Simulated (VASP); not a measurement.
# ZnNi (P4/mmm) in VASP: single point with LDA

Aim: the single point of ZnNi with LDA.

Everything below comes from runs of VASP 6.6.1. Logs are shortened: lines on timing, memory, paths and dates and some standing lists are left out, and cuts for length are marked.

## 1. The cell of the first run

The structure is tetragonal, space group P4/mmm (No. 123). The conventional cell has a = 2.938 Å, b = 2.938 Å, c = 2.850 Å, α = 90.00°, β = 90.00°, γ = 90.00°. Within 3.3 Å of Zn (site symmetry 4/mmm) lie 8 Ni at 2.52 Å and 6 Zn at 2.85 to 2.94 Å. Within 3.3 Å of Ni (site symmetry 4/mmm) lie 8 Zn at 2.52 Å and 6 Ni at 2.85 to 2.94 Å.

## 2. Single point, LDA, collinear spin, ferromagnetic start (stretched by -2 % along [0.0, 0.0, 1.0] at fixed volume)

The input, INCAR:

```
PREC = Accurate
ENCUT = 600
EDIFF = 1E-6
ISMEAR = -1
SIGMA = 0.025
LREAL = F
LASPH = T
NELM = 200
ALGO = Normal
ISIF = 2
LWAVE = F
LCHARG = T
ISPIN = 2
MAGMOM = 0 1.5
LORBIT = 11
LMAXMIX = 4
LELF = T
LVHAR = T
NBANDS = 22
GGA_COMPAT = F
```

The input, KPOINTS:

```
Automatic mesh
0
Gamma
  10 10 11
```

The input, POSCAR:

```
ZnNi
1.0
    2.9378266455      0.0000000000      0.0000000000
    0.0000000000      2.9378266455      0.0000000000
    0.0000000000      0.0000000000      2.8501340000
Zn Ni
1 1
Direct
    0.5000000000      0.5000000000      0.5000000000
    0.0000000000      0.0000000000      0.0000000000
```

Potentials or basis: VASP PAW LDA potentials, release 64 (Zn, Ni).

Command:

```
> cat potpaw_LDA.64/Zn/POTCAR potpaw_LDA.64/Ni/POTCAR > POTCAR
> mpirun -np 1 vasp_std > vasp.out
```

OUTCAR:

```text
PREC = Accurate
   ENCUT = 600
   EDIFF = 1E-6
   ISMEAR = -1
   LREAL = F
   LASPH = T
   NELM = 200
   ISIF = 2
   ISPIN = 2
   LORBIT = 11

 ion  position               nearest neighbor table
   1  0.500  0.500  0.500-   2 2.52   2 2.52   2 2.52   2 2.52   2 2.52   2 2.52   2 2.52   2 2.52

   2  0.000  0.000  0.000-   1 2.52   1 2.52   1 2.52   1 2.52   1 2.52   1 2.52   1 2.52   1 2.52

  LATTYP: Found a simple tetragonal cell.
 ALAT       =     2.9378266455
 C/A-ratio  =     0.9701505037

  Lattice vectors:

 A1 = (   2.9378266455,   0.0000000000,   0.0000000000)
 A2 = (   0.0000000000,   2.9378266455,   0.0000000000)
 A3 = (   0.0000000000,   0.0000000000,   2.8501340000)

Analysis of symmetry for initial positions (statically):
=====================================================================
 Subroutine PRICEL returns:
 Original cell was already a primitive cell.

 Routine SETGRP: Setting up the symmetry group for a
 simple tetragonal supercell.

 Subroutine GETGRP returns: Found 16 space group operations
 (whereof 16 operations were pure point group operations)
 out of a pool of 16 trial point group operations.

The static configuration has the point symmetry D_4h.

Analysis of symmetry for dynamics (positions and initial velocities):
=====================================================================
 Subroutine PRICEL returns:
 Original cell was already a primitive cell.

 Routine SETGRP: Setting up the symmetry group for a
 simple tetragonal supercell.

 Subroutine GETGRP returns: Found 16 space group operations
 (whereof 16 operations were pure point group operations)
 out of a pool of 16 trial point group operations.

The dynamic configuration has the point symmetry D_4h.

Analysis of structural, dynamic, and magnetic symmetry:
=====================================================================
 Subroutine PRICEL returns:
 Original cell was already a primitive cell.

 Routine SETGRP: Setting up the symmetry group for a
 simple tetragonal supercell.

 Subroutine GETGRP returns: Found 16 space group operations
 (whereof 16 operations were pure point group operations)
 out of a pool of 16 trial point group operations.

The overall configuration has the point symmetry D_4h.

 Subroutine INISYM returns: Found 16 space group operations
 (whereof 16 operations are pure point group operations),
 and found     1 'primitive' translations

----------------------------------------------------------------------------------------

                                     Primitive cell

  volume of cell :      24.5990
[... 113 lines left out ...]
   LORBIT       =     11    0 simple, 1 ext, 2 COOP (PROOUT), +10 PAW based schemes
   GGA     = CA    functional components
   LHFCALC =     F    Hartree Fock is set to
   AEXX    =    0.0000 exact exchange contribution
   IVDW    =     0    specifies the selected vdW correction
   LEPSILON=     F    determine dielectric tensor
   LRPA    =     F    only Hartree local field effects (RPA)
 spin polarized calculation
  energy-cutoff  :      600.00
  volume of cell :       24.60
 maximum number of plane-waves:       844
 NGX is ok and might be reduce to    24

 number of electron      22.0000001 magnetization       0.0683562

 number of electron      22.0000001 magnetization      -0.0008720

 Free energy of the ion-electron system (eV)
  ---------------------------------------------------
  ext. energy  EPLUGINS =         0.00000000
  ---------------------------------------------------
  free energy    TOTEN  =        -8.90857475 eV

  energy without entropy =       -8.90571641  energy(sigma->0) =       -8.90714558

 E-fermi :   5.6961     XC(G=0): -12.9677

 val. band max:        5.6892693103   @ k =   0.4000   0.1000   0.0000
 cond. band min:       5.6993444036   @ k =   0.3000   0.0000   0.4545
 fundamental gap:      0.0100750933
 Fermi energy:         5.6961035845

 spin component 1

 k-point     1 :       0.0000    0.0000    0.0000
  band No.  band energies     occupation
      1      -4.2702      1.00000
      2      -1.9434      1.00000
      3      -1.9165      1.00000
      4      -1.2198      1.00000
      5      -1.1810      1.00000
      6      -1.1810      1.00000
[... 589 lines left out ...]
     21      29.8832      0.00000
     22      30.1522      0.00000

 [... further k-points ...]

 spin component 2

 k-point     1 :       0.0000    0.0000    0.0000
  band No.  band energies     occupation
      1      -4.2703      1.00000
      2      -1.9434      1.00000
      3      -1.9165      1.00000
      4      -1.2198      1.00000
      5      -1.1810      1.00000
      6      -1.1810      1.00000
[... 589 lines left out ...]
     21      29.8830      0.00000
     22      30.1521      0.00000

 [... further k-points ...]

------------------------ aborting loop because EDIFF is reached ----------------------------------------

  FORCE on cell =-STRESS in cart. coord.  units (eV):
  Direction    XX          YY          ZZ          XY          YZ          ZX
  --------------------------------------------------------------------------------------
  -------------------------------------------------------------------------------------
  Total       -2.3018060     -2.3018060     -2.3752248      0.0000000      0.0000000      0.0000000
  in kB     -149.9207321   -149.9207321   -154.7026274      0.0000000      0.0000000      0.0000000
  external PRESSURE =    -151.5146972 kB  Pullay stress =       0.0000000 kB

 VOLUME and BASIS-vectors are now :
 -----------------------------------------------------------------------------
  energy-cutoff  :      600.00
  volume of cell :       24.60
      direct lattice vectors                 reciprocal lattice vectors
     2.937826645  0.000000000  0.000000000     0.340387681  0.000000000  0.000000000
     0.000000000  2.937826645  0.000000000     0.000000000  0.340387681  0.000000000
     0.000000000  0.000000000  2.850134000     0.000000000  0.000000000  0.350860696

 POSITION                                       TOTAL-FORCE (eV/Angst)
 -----------------------------------------------------------------------------------
      1.46891      1.46891      1.42507         0.000000      0.000000      0.000000
      0.00000      0.00000      0.00000         0.000000      0.000000      0.000000
 -----------------------------------------------------------------------------------
    total drift:                                0.000000      0.000000     -0.000000

  FREE ENERGIE OF THE ION-ELECTRON SYSTEM (eV)
  ---------------------------------------------------
  free  energy   TOTEN  =        -8.9085747451 eV

  energy  without entropy=       -8.9057164114  energy(sigma->0) =       -8.90714558

 total charge

# of ion       s       p       d       tot
------------------------------------------
    1        0.607   0.538   9.746  10.892
    2        0.416   0.402   8.443   9.261
--------------------------------------------------
tot          1.024   0.940  18.189  20.153

 magnetization (x)

# of ion       s       p       d       tot
------------------------------------------
    1        0.000  -0.000   0.000   0.000
    2       -0.000  -0.000  -0.001  -0.001
--------------------------------------------------
tot         -0.000  -0.000  -0.001  -0.001
```

OSZICAR:

```text
N       E                     dE             d eps       ncg     rms          rms(c)
DAV:   1     0.120412516312E+03    0.12041E+03   -0.10696E+04 12020   0.164E+03
DAV:   2    -0.121833752996E+01   -0.12163E+03   -0.11371E+03 11346   0.289E+02
DAV:   3    -0.956086308127E+01   -0.83425E+01   -0.81785E+01 12594   0.765E+01
DAV:   4    -0.965864555748E+01   -0.97782E-01   -0.97737E-01 12552   0.795E+00
DAV:   5    -0.966073786571E+01   -0.20923E-02   -0.20923E-02 12774   0.113E+00    0.111E+01
DAV:   6    -0.105573907839E+02   -0.89665E+00   -0.10196E+01 13042   0.495E+01    0.120E+01
DAV:   7    -0.893198905339E+01    0.16254E+01   -0.47357E+00 13002   0.525E+01    0.317E+00
DAV:   8    -0.891710703606E+01    0.14882E-01   -0.11245E-01 14082   0.419E+00    0.135E+00
DAV:   9    -0.890914746543E+01    0.79596E-02   -0.52533E-03 15272   0.962E-01    0.470E-01
DAV:  10    -0.890864428909E+01    0.50318E-03   -0.62045E-04 14632   0.276E-01    0.127E-01
DAV:  11    -0.890855285707E+01    0.91432E-04   -0.91309E-05 14568   0.111E-01    0.614E-02
DAV:  12    -0.890856999645E+01   -0.17139E-04   -0.30494E-05 15098   0.566E-02    0.213E-02
DAV:  13    -0.890857425267E+01   -0.42562E-05   -0.64212E-06 11942   0.318E-02    0.971E-03
DAV:  14    -0.890857474510E+01   -0.49243E-06   -0.10391E-06  6882   0.948E-03
   1 F= -.89085747E+01 E0= -.89071456E+01  d E =-.285833E-02  mag=    -0.0004
```

stdout:

```text
POSCAR found type information on POSCAR ZnNi
 POSCAR found :  2 types and       2 ions
 scaLAPACK will be used
 LDA part: xc-table for (Slater(with rela. corr.)+CA(PZ))
 , standard interpolation
 POSCAR, INCAR and KPOINTS ok, starting setup
 FFT: planning ... GRIDC
 FFT: planning ... GRID_SOFT
 FFT: planning ... GRID
 WAVECAR not read
 entering main loop
```

It took 88 s on 1 thread of Intel Xeon 8481C, shared host; peak memory 0.24 GiB.

What came out:

```yaml
Free_energy: -8.9086 eV
Pressure: -15.2 GPa
Band_gap_on_the_k_mesh: zero (filled and empty bands overlap)
Net_moment: 0.00 μB per cell
Valence_electrons_inside_the_program's_atomic_spheres: Zn 10.89; Ni 9.26
```

Caveat: the cell stands under tension; the moments typed at the start vanished in this run.
